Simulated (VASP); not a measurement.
# PbSe2 (R3m) in VASP: a series of runs

Aim: see how the results for PbSe2 move with the level of theory and the settings. Levels: PBEsol, PBE. Tasks: single point.

Program: VASP 6.6.1. These are calculated values, not measurements. Logs are shortened: lines on timing, memory, paths and dates and some standing lists are left out, and cuts for length are marked.

## 1. The cell of the first run

The structure is trigonal, space group R3m (No. 160). The conventional cell has a = 4.006 Å, b = 4.006 Å, c = 17.013 Å, α = 90.00°, β = 90.00°, γ = 120.00°. Within 4.1 Å of Pb (site symmetry 3m) lie 7 Se at 2.91 to 3.90 Å and 6 Pb at 4.01 Å. Se (site symmetry 3m) has 3 Pb at 2.95 Å and 10 Se at 3.10 to 4.01 Å within 4.1 Å. Se (site symmetry 3m) has 4 Pb at 2.91 to 3.90 Å and 10 Se at 3.10 to 4.01 Å within 4.1 Å.

## 2. Single point, PBEsol

Contents of INCAR:

```
ALGO = Normal
EDIFF = 1E-6
ENCUT = 500
GGA = PS
GGA_COMPAT = F
ISIF = 2
ISMEAR = -1
LASPH = T
LCHARG = F
LREAL = F
LWAVE = F
NBANDS = 20
NELM = 120
PREC = Accurate
SIGMA = 0.02
```

Contents of KPOINTS:

```
k-points
0
Gamma
  6 6 6
```

Contents of POSCAR:

```
PbSe2
1.0
    2.0031690748      1.1565302045      5.6709847833
   -2.0031690748      1.1565302045      5.6709847833
    0.0000000000     -2.3130604091      5.6709847833
Pb Se
1 2
Direct
   -0.0012838219     -0.0012838219     -0.0012838219
    0.4398041777      0.4398041777      0.4398041777
    0.2281463110      0.2281463110      0.2281463110
```

Potentials or basis: VASP PAW PBE potentials, release 64 (Pb_d, Se).

Run with:

```sh
$ cat potpaw_PBE.64/Pb_d/POTCAR potpaw_PBE.64/Se/POTCAR > POTCAR
$ mpirun -np 1 vasp_std > vasp.out
```

OUTCAR:

```text
EDIFF = 1E-6
   ENCUT = 500
   GGA = PS
   ISIF = 2
   ISMEAR = -1
   LASPH = T
   LREAL = F
   NELM = 120
   PREC = Accurate

 ion  position               nearest neighbor table
   1  0.999  0.999  0.999-   3 2.91   3 2.91   3 2.91   2 2.95   2 2.95   2 2.95
   2  0.440  0.440  0.440-   1 2.95   1 2.95   1 2.95
   3  0.228  0.228  0.228-   1 2.91   1 2.91   1 2.91

  LATTYP: Found a trigonal (rhomboedric) cell.
 ALAT       =     6.1245666678
 COS(alpha) =     0.7860489232

  Lattice vectors:

 A1 = (   2.0031690748,   1.1565302045,   5.6709847833)
 A2 = (  -2.0031690748,   1.1565302045,   5.6709847833)
 A3 = (   0.0000000000,  -2.3130604091,   5.6709847833)

Analysis of symmetry for initial positions (statically):
=====================================================================
 Subroutine PRICEL returns:
 Original cell was already a primitive cell.

 Routine SETGRP: Setting up the symmetry group for a
 trigonal (rhombohedral) supercell.

 Subroutine GETGRP returns: Found  6 space group operations
 (whereof  6 operations were pure point group operations)
 out of a pool of 12 trial point group operations.

The static configuration has the point symmetry C_3v.

Analysis of symmetry for dynamics (positions and initial velocities):
=====================================================================
 Subroutine PRICEL returns:
 Original cell was already a primitive cell.

 Routine SETGRP: Setting up the symmetry group for a
 trigonal (rhombohedral) supercell.

 Subroutine GETGRP returns: Found  6 space group operations
 (whereof  6 operations were pure point group operations)
 out of a pool of 12 trial point group operations.

The dynamic configuration has the point symmetry C_3v.

 Subroutine INISYM returns: Found  6 space group operations
 (whereof  6 operations are pure point group operations),
 and found     1 'primitive' translations

----------------------------------------------------------------------------------------

                                     Primitive cell

  volume of cell :      78.8287

  direct lattice vectors                    reciprocal lattice vectors
     2.003169075  1.156530205  5.670984783     0.249604492  0.144109221  0.058778739
    -2.003169075  1.156530205  5.670984783    -0.249604492  0.144109221  0.058778739
     0.000000000 -2.313060409  5.670984783     0.000000000 -0.288218442  0.058778739

  length of vectors
     6.124566668  6.124566668  6.124566668     0.294150999  0.294150999  0.294150999

  position of ions in fractional coordinates (direct lattice)
     0.998716178  0.998716178  0.998716178
     0.439804178  0.439804178  0.439804178
     0.228146311  0.228146311  0.228146311

  ion indices of the primitive-cell ions
   primitive index   ion index
                 1           1
                 2           2
                 3           3

----------------------------------------------------------------------------------------

 KPOINTS: k-points

Automatic generation of k-mesh.
 Grid dimensions read from file:
 generate k-points for:    6    6    6

 Generating k-lattice:

  Cartesian coordinates                     Fractional coordinates (reciprocal lattice)
     0.041600749  0.024018203  0.009796456     0.166666667  0.000000000  0.000000000
    -0.041600749  0.024018203  0.009796456     0.000000000  0.166666667  0.000000000
     0.000000000 -0.048036407  0.009796456     0.000000000  0.000000000  0.166666667

  Length of vectors
     0.049025167  0.049025167  0.049025167

  Shift w.r.t. Gamma in fractional coordinates (k-lattice)
     0.000000000  0.000000000  0.000000000

 Subroutine IBZKPT returns following result:
 ===========================================

 Found     32 irreducible k-points:

 Following reciprocal coordinates:
            Coordinates               Weight
  0.000000  0.000000  0.000000      1.000000
  0.166667 -0.000000  0.000000      6.000000
  0.333333  0.000000 -0.000000      6.000000
  0.500000  0.000000  0.000000      3.000000
  0.166667  0.166667  0.000000      6.000000
  0.333333  0.166667  0.000000     12.000000
[... 16 lines left out ...]
  0.500000  0.500000  0.166667      6.000000
 -0.333333  0.500000  0.166667     12.000000
 [... further k-points ...]
   k-points           NKPTS =     32   k-points in BZ     NKDIM =     32   number of bands    NBANDS=     20
   number of dos      NEDOS =    301   number of ions     NIONS =      3
   total plane-waves  NPLWV = 110592
   dimension x,y,z NGX =    48 NGY =   48 NGZ =   48
   dimension x,y,z NGXF=    96 NGYF=   96 NGZF=   96
   ions per type =               1   2
   NGX,Y,Z   is equivalent  to a cutoff of  13.03, 13.03, 13.03 a.u.
   NGXF,Y,Z  is equivalent  to a cutoff of  26.06, 26.06, 26.06 a.u.
 SYSTEM =  unknown system
   PREC   = accura    normal or accurate (medium, high low for compatibility)
   ISTART =      0    job   : 0-new  1-cont  2-samecut
   ICHARG =      2    charge: 1-file 2-atom 10-const
   ISPIN  =      1    spin polarized calculation?
   LNONCOLLINEAR =      F non collinear calculations
   LSORBIT =      F    spin-orbit coupling
   LASPH  =      T    aspherical Exc in radial PAW
   ENCUT  =  500.0 eV  36.75 Ry    6.06 a.u.  11.17 11.17 11.17*2*pi/ulx,y,z
   NELM   =    120;   NELMIN=  2; NELMDL= -5     # of ELM steps
   EDIFF  = 0.1E-05   stopping-criterion for ELM
   LREAL  =      F    real-space projection
   EDIFFG = 0.1E-04   stopping-criterion for IOM
   NSW    =      0    number of steps for IOM
   IBRION =     -1    ionic relax: 0-MD 1-quasi-New 2-CG
   NFREE  =      0    steps in history (QN), initial steepest desc. (CG)
   ISIF   =      2    stress and relaxation
   ISYM   =      2    0-nonsym 1-usesym 2-fastsym
   POTIM  = 0.5000    time-step for ionic-motion
   TEBEG  =    0.0;   TEEND  =   0.0 temperature during run
   PSTRESS=    0.0 pullay stress
   NELECT =      26.0000    total number of electrons
   NUPDOWN=      -1.0000    fix difference up-down
   EMIN   =  10.00;   EMAX   =-10.00  energy-range for DOS
   EFERMI =   0.00;   METHOD = LEGACY
   ISMEAR =    -1;   SIGMA  =   0.02  broadening in eV -4-tet -1-fermi 0-gaus
   EFERMI_NEDOS =   21; number of points for ismear=-14 and -15
   IALGO  =     38    algorithm
   IMIX   =      4    mixing-type and parameters
     AMIX     =   0.40;   BMIX     =  1.00
     AMIX_MAG =   1.60;   BMIX_MAG =  1.00
  volume/ion in A,a.u.               =      26.28       177.32
  Fermi-wavevector in a.u.,A,eV,Ry     =   1.131109  2.137486 17.407401  1.279408
  Thomas-Fermi vector in A             =   2.267807
   LORBIT       =      0    0 simple, 1 ext, 2 COOP (PROOUT), +10 PAW based schemes
   GGA     = PS    functional components
   LHFCALC =     F    Hartree Fock is set to
   AEXX    =    0.0000 exact exchange contribution
   IVDW    =     0    specifies the selected vdW correction
   LEPSILON=     F    determine dielectric tensor
   LRPA    =     F    only Hartree local field effects (RPA)
 non-spin polarized calculation
  energy-cutoff  :      500.00
  volume of cell :       78.83
 maximum number of plane-waves:      2030
 NGX is ok and might be reduce to    48
   NGX = 23   NGY = 23   NGZ = 23

 number of electron      26.0000001 magnetization

 Free energy of the ion-electron system (eV)
  ---------------------------------------------------
  ext. energy  EPLUGINS =         0.00000000
  ---------------------------------------------------
  free energy    TOTEN  =       -11.74646605 eV

  energy without entropy =      -11.74038440  energy(sigma->0) =      -11.74342522

 E-fermi :   4.5271     XC(G=0):  -9.8910

 val. band max:        4.5242887226   @ k =   0.5000   0.3333   0.1667
 cond. band min:       4.5675842895   @ k =   0.1667  -0.0000   0.0000
 fundamental gap:      0.0432955669
 Fermi energy:         4.5270936377

 k-point     1 :       0.0000    0.0000    0.0000
  band No.  band energies     occupation
      1     -12.0706      2.00000
      2     -12.0706      2.00000
      3     -12.0209      2.00000
      4     -12.0008      2.00000
      5     -12.0008      2.00000
      6      -9.6430      2.00000
[... 12 lines left out ...]
     19      12.4724      0.00000
     20      12.4741      0.00000

 k-point     2 :       0.1667   -0.0000    0.0000
  band No.  band energies     occupation
      1     -12.0847      2.00000
      2     -12.0494      2.00000
      3     -12.0302      2.00000
      4     -12.0073      2.00000
      5     -12.0046      2.00000
      6      -9.3945      2.00000
[... 12 lines left out ...]
     19      12.7744      0.00000
     20      13.3270      0.00000

 k-point     3 :       0.3333    0.0000   -0.0000
  band No.  band energies     occupation
      1     -12.1143      2.00000
      2     -12.0861      2.00000
      3     -12.0132      2.00000
      4     -12.0058      2.00000
      5     -11.9792      2.00000
      6      -8.7642      2.00000
[... 12 lines left out ...]
     19      12.8672      0.00000
     20      13.7004      0.00000

 k-point     4 :       0.5000    0.0000    0.0000
  band No.  band energies     occupation
      1     -12.1304      2.00000
      2     -12.1114      2.00000
      3     -12.0167      2.00000
      4     -11.9846      2.00000
      5     -11.9652      2.00000
      6      -8.3041      2.00000
[... 12 lines left out ...]
     19      13.4383      0.00000
     20      15.3288      0.00000

 k-point     5 :       0.1667    0.1667    0.0000
  band No.  band energies     occupation
      1     -12.0847      2.00000
      2     -12.0494      2.00000
      3     -12.0310      2.00000
      4     -12.0069      2.00000
      5     -12.0044      2.00000
      6      -9.3602      2.00000
[... 12 lines left out ...]
     19      12.6183      0.00000
     20      13.0168      0.00000
[... 353 lines left out ...]
      6      -8.0665      2.00000
[... 12 lines left out ...]
     19      12.6903      0.00000
     20      13.7061      0.00000

 k-point    22 :      -0.1667    0.3333    0.1667
  band No.  band energies     occupation
      1     -12.1143      2.00000
      2     -12.0993      2.00000
      3     -12.0251      2.00000
      4     -12.0059      2.00000
      5     -11.9659      2.00000
      6      -8.2793      2.00000
[... 12 lines left out ...]
     19      12.7688      0.00000
     20      14.1574      0.00000

 k-point    23 :       0.5000    0.5000    0.1667
  band No.  band energies     occupation
      1     -12.1135      2.00000
      2     -12.0938      2.00000
      3     -12.0123      2.00000
      4     -12.0058      2.00000
      5     -11.9765      2.00000
      6      -8.3175      2.00000
[... 12 lines left out ...]
     19      12.9830      0.00000
     20      13.3796      0.00000

 k-point    24 :      -0.3333    0.5000    0.1667
  band No.  band energies     occupation
      1     -12.1167      2.00000
      2     -12.1007      2.00000
      3     -12.0246      2.00000
      4     -12.0060      2.00000
      5     -11.9644      2.00000
      6      -7.8250      2.00000
[... 12 lines left out ...]
     19      12.8458      0.00000
     20      13.3427      0.00000

 [... further k-points ...]
[... 5 lines left out ...]
  --------------------------------------------------------------------------------------
  -------------------------------------------------------------------------------------
  Total       -0.2897258     -0.2897258     -0.5513358      0.0000000      0.0000000      0.0000000
  in kB       -5.8886182     -5.8886182    -11.2057902      0.0000000      0.0000000      0.0000000
  external PRESSURE =      -7.6610089 kB  Pullay stress =       0.0000000 kB

 VOLUME and BASIS-vectors are now :
 -----------------------------------------------------------------------------
  energy-cutoff  :      500.00
  volume of cell :       78.83
      direct lattice vectors                 reciprocal lattice vectors
     2.003169075  1.156530205  5.670984783     0.249604492  0.144109221  0.058778739
    -2.003169075  1.156530205  5.670984783    -0.249604492  0.144109221  0.058778739
     0.000000000 -2.313060409  5.670984783     0.000000000 -0.288218442  0.058778739

 POSITION                                       TOTAL-FORCE (eV/Angst)
 -----------------------------------------------------------------------------------
      0.00000     -0.00000     16.99111         0.000000     -0.000000      0.024686
      0.00000     -0.00000      7.48237         0.000000     -0.000000      0.217456
      0.00000     -0.00000      3.88144         0.000000      0.000000     -0.242142
 -----------------------------------------------------------------------------------
    total drift:                                0.000000     -0.000000     -0.000096

  FREE ENERGIE OF THE ION-ELECTRON SYSTEM (eV)
  ---------------------------------------------------
  free  energy   TOTEN  =       -11.7464660496 eV

  energy  without entropy=      -11.7403843956  energy(sigma->0) =      -11.74342522
```

Wall time 74 s (1 thread of Intel Xeon (Emerald Rapids), shared host); peak memory 0.33 GiB.

Results:

| Property | Result |
| --- | --- |
| Free energy | -11.7465 eV |
| Pressure | -0.8 GPa |
| Largest force | 0.242 eV/Å |
| Band gap on the k mesh | zero (bands 13 and 14 overlap by 1.48 eV) |

Forces on the atoms (eV/Å):
```
Pb   0.000  0.000  0.025
Se   0.000  0.000  0.217
Se   0.000  0.000 -0.242
```

Levels at points of the mesh, in eV from the Fermi level:
| k point | band 10 | band 11 | band 12 | band 13 | band 14 | band 15 | band 16 | band 17 |
| --- | --- | --- | --- | --- | --- | --- | --- | --- |
| (0.00, 0.00, 0.00) | -1.21 | -1.21 | -0.79 | -0.71 | -0.71 | 4.09 | 4.09 | 4.47 |
| (0.50, 0.00, 0.00) | -2.72 | -2.21 | -2.05 | -1.69 | 0.39 | 1.94 | 4.48 | 5.29 |
| (0.50, 0.50, 0.00) | -2.95 | -2.89 | -1.95 | -0.02 | 0.82 | 3.21 | 3.64 | 4.22 |
| (0.50, 0.50, 0.50) | -1.64 | -1.64 | -0.05 | -0.05 | 1.13 | 2.92 | 3.74 | 3.74 |

Caveat: the PAW data sets were made with another functional, which shifts forces and pressure a little; spin-orbit coupling is left out, which moves the levels of the heavy elements.

## 3. Single point, PBE

Contents of INCAR:

```
PREC = Accurate
ENCUT = 500
EDIFF = 1E-6
ISMEAR = -1
SIGMA = 0.02
LREAL = F
LASPH = T
NELM = 120
ALGO = Normal
ISIF = 2
LWAVE = F
LCHARG = T
GGA = PE
LELF = T
LVHAR = T
NBANDS = 20
GGA_COMPAT = F
```

Contents of KPOINTS:

```
Automatic mesh
0
Gamma
  6 6 6
```

POSCAR is that of step 2.

Potentials or basis: VASP PAW PBE potentials, release 64 (Pb_d, Se).

Run with:

```sh
$ cat potpaw_PBE.64/Pb_d/POTCAR potpaw_PBE.64/Se/POTCAR > POTCAR
$ mpirun -np 1 vasp_std > vasp.out
```

OUTCAR:

```text
PREC = Accurate
   ENCUT = 500
   EDIFF = 1E-6
   ISMEAR = -1
   LREAL = F
   LASPH = T
   NELM = 120
   ISIF = 2
   GGA = PE

 ion  position               nearest neighbor table
   1  0.999  0.999  0.999-   3 2.91   3 2.91   3 2.91   2 2.95   2 2.95   2 2.95
   2  0.440  0.440  0.440-   1 2.95   1 2.95   1 2.95
   3  0.228  0.228  0.228-   1 2.91   1 2.91   1 2.91

  LATTYP: Found a trigonal (rhomboedric) cell.
 ALAT       =     6.1245666678
 COS(alpha) =     0.7860489232

  Lattice vectors:

 A1 = (   2.0031690748,   1.1565302045,   5.6709847833)
 A2 = (  -2.0031690748,   1.1565302045,   5.6709847833)
 A3 = (   0.0000000000,  -2.3130604091,   5.6709847833)

Analysis of symmetry for initial positions (statically):
=====================================================================
 Subroutine PRICEL returns:
 Original cell was already a primitive cell.

 Routine SETGRP: Setting up the symmetry group for a
 trigonal (rhombohedral) supercell.

 Subroutine GETGRP returns: Found  6 space group operations
 (whereof  6 operations were pure point group operations)
[... 157 lines left out ...]

 Free energy of the ion-electron system (eV)
  ---------------------------------------------------
  ext. energy  EPLUGINS =         0.00000000
  ---------------------------------------------------
  free energy    TOTEN  =       -10.55109785 eV

  energy without entropy =      -10.54534952  energy(sigma->0) =      -10.54822368

 E-fermi :   4.6725     XC(G=0):  -9.7106

 val. band max:        4.6714369460   @ k =   0.5000   0.3333   0.1667
 cond. band min:       4.6843368767   @ k =  -0.1667   0.1667   0.1667
 fundamental gap:      0.0128999307
 Fermi energy:         4.6725172803

 k-point     1 :       0.0000    0.0000    0.0000
  band No.  band energies     occupation
      1     -12.0214      2.00000
      2     -12.0214      2.00000
      3     -11.9690      2.00000
      4     -11.9489      2.00000
      5     -11.9489      2.00000
      6      -9.4842      2.00000
[... 541 lines left out ...]
     19      13.0807      0.00000
     20      13.5754      0.00000

 [... further k-points ...]
[... 5 lines left out ...]
  --------------------------------------------------------------------------------------
  -------------------------------------------------------------------------------------
  Total        1.2055693      1.2055693      1.0907273      0.0000000     -0.0000000      0.0000000
  in kB       24.5029546     24.5029546     22.1688142      0.0000000     -0.0000000      0.0000000
  external PRESSURE =      23.7249078 kB  Pullay stress =       0.0000000 kB

 VOLUME and BASIS-vectors are now :
 -----------------------------------------------------------------------------
  energy-cutoff  :      500.00
  volume of cell :       78.83
      direct lattice vectors                 reciprocal lattice vectors
     2.003169075  1.156530205  5.670984783     0.249604492  0.144109221  0.058778739
    -2.003169075  1.156530205  5.670984783    -0.249604492  0.144109221  0.058778739
     0.000000000 -2.313060409  5.670984783     0.000000000 -0.288218442  0.058778739

 POSITION                                       TOTAL-FORCE (eV/Angst)
 -----------------------------------------------------------------------------------
      0.00000     -0.00000     16.99111         0.000000     -0.000000      0.024687
      0.00000     -0.00000      7.48237         0.000000     -0.000000      0.232438
      0.00000     -0.00000      3.88144         0.000000      0.000000     -0.257125
 -----------------------------------------------------------------------------------
    total drift:                                0.000000     -0.000000     -0.000333

  FREE ENERGIE OF THE ION-ELECTRON SYSTEM (eV)
  ---------------------------------------------------
  free  energy   TOTEN  =       -10.5510978493 eV

  energy  without entropy=      -10.5453495168  energy(sigma->0) =      -10.54822368
```

stdout:

```text
POSCAR found type information on POSCAR PbSe
 POSCAR found :  2 types and       3 ions
 scaLAPACK will be used
 LDA part: xc-table for (Slater+PW92), standard interpolation
 POSCAR, INCAR and KPOINTS ok, starting setup
 FFT: planning ... GRIDC
 FFT: planning ... GRID_SOFT
 FFT: planning ... GRID
 WAVECAR not read
 entering main loop
```

It took 1.9 min on 1 thread of Intel Xeon 8481C, shared host; peak memory 0.33 GiB.

What came out:

```
Free energy            : -10.5511 eV
Pressure               : 2.4 GPa
Largest force          : 0.257 eV/Å
Band gap on the k mesh : zero (bands 13 and 14 overlap by 1.48 eV)
```

Forces in eV/Å, atoms in the order of the input:
```
Pb   0.000  0.000  0.025
Se   0.000  0.000  0.232
Se   0.000  0.000 -0.257
```

Levels at points of the mesh, in eV from the Fermi level:
```tsv
k point	band 9	band 10	band 11	band 12	band 13	band 14	band 15	band 16	band 17	band 18
(0.00, 0.00, 0.00)	-1.40	-1.22	-1.22	-0.76	-0.72	-0.72	4.12	4.12	4.53	7.62
(0.50, 0.00, 0.00)	-4.66	-2.69	-2.19	-2.05	-1.68	0.40	2.02	4.54	5.31	8.02
(0.50, 0.50, 0.00)	-4.83	-2.94	-2.86	-1.94	-0.03	0.83	3.26	3.67	4.28	5.69
(0.50, 0.50, 0.50)	-2.70	-1.65	-1.65	-0.07	-0.07	1.13	3.02	3.77	3.77	5.29
```

Caveat: spin-orbit coupling is left out, which moves the levels of the heavy elements.

The gap in the log of VASP goes by the Fermi energy; the results here count the filled bands.